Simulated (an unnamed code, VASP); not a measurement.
Al4NF in VASP and in the unnamed code

```
CELL_PARAMETERS angstrom
3.69892 0.00000 0.00000
0.00000 3.69892 0.00000
0.00000 0.00000 7.75338
ATOMIC_POSITIONS crystal
Al 0.50000 0.00000 0.00000
Al 0.00000 0.50000 0.00000
Al 0.00000 0.00000 0.32967
Al 0.00000 0.00000 0.67033
N 0.00000 0.00000 0.00000
F 0.50000 0.50000 0.50000
```

Change from the starting cell: species swapped into the RbAlF4 type (P4/mmm, No. 123).

Alike in both runs: functional PBE; k mesh 6 × 6 × 4; occupations gaussian, width 0.1 eV; no spin polarisation.

The unnamed code relaxed the structure, and its values are those at the end. VASP's run is a single point on that final structure, the one shown.

```csv
,VASP,unnamed code
version,VASP 6.6.1,unnamed code
potentials or method,"VASP PAW PBE potentials, release 64 (Al, N, F)","scalar-relativistic, plane waves, PAW"
plane-wave cutoff (eV),520,420
valence electrons in the cell,24,24
```

The unnamed code gave:

```
gap on the k mesh at the Fermi level (eV) : none
pressure (GPa)                            : 0.0
```

Problem. What did VASP give for the same quantities?

Solution. gap on the k mesh at the Fermi level (eV): none; pressure (GPa): -0.1.

A gap of «none» marks a metal or a gap that the smearing closes.

Time and hardware:

- unnamed code: 107 s of wall time on 1 thread of an Intel Xeon at 2.5 GHz (Skylake/Cascade Lake), started by `dft run input.yaml --threads 1 --pin off --max-ram 2560MiB --backend cpu --events-out ev --progress --plain --runs-dir out`.

Each run was timed once on a shared host, so it is rough. The unnamed code's time covers its whole relaxation, of 14 steps. The unnamed code was a development build. These times show the scale of the cost.
